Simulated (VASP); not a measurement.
Set up this calculation in VASP 6.6.1, as the native input.

- Task: single point
- Functional: r2SCAN
- Potentials or basis: VASP PAW PBE potentials, release 64 (K_sv, Ta_pv, O)
- Cutoff: 520 eV
- k mesh: 6 × 6 × 6
- Occupations: gaussian, width 0.05 eV
- Spin: no spin polarisation
- Dipole correction: no
- Further INCAR settings: ALGO = Normal; EDIFF = 1e-06; NBANDS = 27

Crystal: KTaO3.

```
K Ta O
1.0
     4.22069    1.05517    1.05517
     1.05517    4.22069    1.05517
     1.05517    1.05517    4.22069
K Ta O
1 1 3
Direct
  0.50000 0.50000 0.50000
  0.00000 0.00000 0.00000
  0.50000 0.00000 0.00000
  0.00000 0.50000 0.00000
  0.00000 0.00000 0.50000
```

This cell differs from its parent crystal: ratio of the length along [111] to the lengths across it x 2.0, volume and fractional coordinates fixed.

One way to write it, as run:

POSCAR

```
KTaO3
1.0
    4.2206877437      1.0551719359      1.0551719359
    1.0551719359      4.2206877437      1.0551719359
    1.0551719359      1.0551719359      4.2206877437
K Ta O
1 1 3
Direct
    0.5000000000      0.5000000000      0.5000000000
    0.0000000000      0.0000000000      0.0000000000
    0.5000000000      0.0000000000      0.0000000000
    0.0000000000      0.5000000000      0.0000000000
    0.0000000000      0.0000000000      0.5000000000
```

INCAR.step1

```
SYSTEM = KTaO3
  PREC = Accurate
  ENCUT = 520
  ISMEAR = 0
  SIGMA = 0.05
  LREAL = .False.
  LASPH = .True.
  NELM = 100
  NBANDS = 27
  GGA = PE
  ALGO = Normal
  EDIFF = 1E-4
  LWAVE = .True.
  LCHARG = .False.
```

INCAR.step2

```
SYSTEM = KTaO3
  PREC = Accurate
  ENCUT = 520
  EDIFF = 1E-6
  ISMEAR = 0
  SIGMA = 0.05
  LREAL = .False.
  LASPH = .True.
  NELM = 100
  ALGO = Normal
  ISIF = 2
  LWAVE = .False.
  LCHARG = .False.
  METAGGA = R2SCAN
  LMIXTAU = .True.
  NBANDS = 27
  ISTART = 1
```

KPOINTS

```
Automatic mesh
0
Gamma
  6 6 6
  0 0 0
```

Potentials or basis: VASP PAW PBE potentials, release 64 (K_sv, Ta_pv, O).

Launch:

```sh
$ cat potpaw_PBE.64/K_sv/POTCAR potpaw_PBE.64/Ta_pv/POTCAR potpaw_PBE.64/O/POTCAR > POTCAR
$ cp INCAR.step1 INCAR
$ mpirun -np 1 vasp_std > vasp.out
$ cp INCAR.step2 INCAR
$ mpirun -np 1 vasp_std > vasp.out
```

It gave:

```json
{
 "Pressure": "12.1 GPa",
 "Band gap on the k mesh": "zero (bands 19 and 20 overlap by 1.25 eV)"
}
```

Caveat: the cell stands under pressure; the PAW data sets were made with another functional, which shifts forces and pressure a little; spin-orbit coupling is left out, which moves the levels of the heavy elements.

Run time: 98 s on 1 thread of Intel(R) Xeon(R) 6975P-C (Granite Rapids) (shared host), peak memory 0.25 GiB.
